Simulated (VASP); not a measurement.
A run of VASP 6.6.1:

The input INCAR:

```
  PREC = Accurate
  ENCUT = 520
  EDIFF = 1E-7
  ISMEAR = 0
  SIGMA = 0.1
  LREAL = False
  LASPH = True
  NELM = 80
  ALGO = Normal
  ISIF = 2
  LWAVE = False
  LCHARG = True
  GGA = PE
  LELF = True
  LVHAR = True
  NBANDS = 50
```

Contents of KPOINTS:

```
regular mesh
0
Gamma
  6 6 6
```

Contents of POSCAR:

```
NbIn4P3
1.0
    1.9207712795      1.1089578153     13.8617766414
   -1.9207712795      1.1089578153     13.8617766414
    0.0000000000     -2.2179156305     13.8617766414
Nb In P
1 4 3
Direct
    0.0000000000      0.0000000000      0.0000000000
    0.2041747198      0.2041747198      0.2041747198
    0.7958252802      0.7958252802      0.7958252802
    0.9253349948      0.9253349948      0.9253349948
    0.0746650052      0.0746650052      0.0746650052
    0.6337271993      0.6337271993      0.6337271993
    0.3662728007      0.3662728007      0.3662728007
    0.5000000000      0.5000000000      0.5000000000
```

Potentials or basis: VASP PAW PBE potentials, release 64 (Nb_sv, In_d, P).

Run with:

```sh
$ cat potpaw_PBE.64/Nb_sv/POTCAR potpaw_PBE.64/In_d/POTCAR potpaw_PBE.64/P/POTCAR > POTCAR
$ mpirun -np 1 vasp_std > vasp.out
```

Hardware: 1 thread of Intel(R) Xeon(R) 6975P-C (Granite Rapids), with other jobs on the host.

Question: Estimate the wall time of this run.

Answer: Run time: 74 min on 1 thread of Intel(R) Xeon(R) 6975P-C (Granite Rapids), with other jobs on the host, peak memory 2.1 GiB. Counts: scf iterations 18, k points 32.
